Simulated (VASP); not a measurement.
Input of a VASP 6.6.1 run:

The input INCAR:

```
SYSTEM = Sb
PREC = Accurate
ENCUT = 400
EDIFF = 1E-6
ISMEAR = 0
SIGMA = 0.03
LREAL = .False.
LASPH = .True.
NELM = 120
ALGO = Normal
ISIF = 2
LWAVE = .False.
LCHARG = .False.
LDIPOL = .True.
IDIPOL = 3
DIPOL = 0.5 0.5 0.289
GGA = RE
IVDW = 12
NBANDS = 22
GGA_COMPAT = .False.
NELMDL = -8
```

The input KPOINTS:

```
regular mesh
0
Gamma
  12 12 1
  0 0 0
```

File POSCAR:

```
Sb
1.0
    4.0587738983      0.0000000000      0.0000000000
   -2.0293869492      3.5150013042      0.0000000000
    0.0000000000      0.0000000000     27.1000000030
Sb
2
Direct
    0.3333333333      0.6666666667      0.2580857553
    0.6666666667      0.3333333333      0.3194050196
```

Potentials or basis: VASP PAW PBE potentials, release 64 (Sb_d_GW).

The run is started by

```console
$ cat potpaw_PBE.64/Sb_d_GW/POTCAR > POTCAR
$ mpirun -np 1 vasp_std > vasp.out
```

Task: What does it give for the dispersion energy per atom?

Result: -0.461 eV.

Task: Predict the band gap on the k mesh.

Result: 1.17 eV (least direct gap 1.72 eV).

Caveat: spin-orbit coupling is left out, which moves the levels of the heavy elements.

Cost: the revPBE+D3(BJ) single point behind this (2 atoms in its input) took 2.9 min of wall time on one MPI rank of Intel Xeon Platinum 8259CL (Skylake/Cascade Lake). The host was shared with other jobs, which can slow a run.
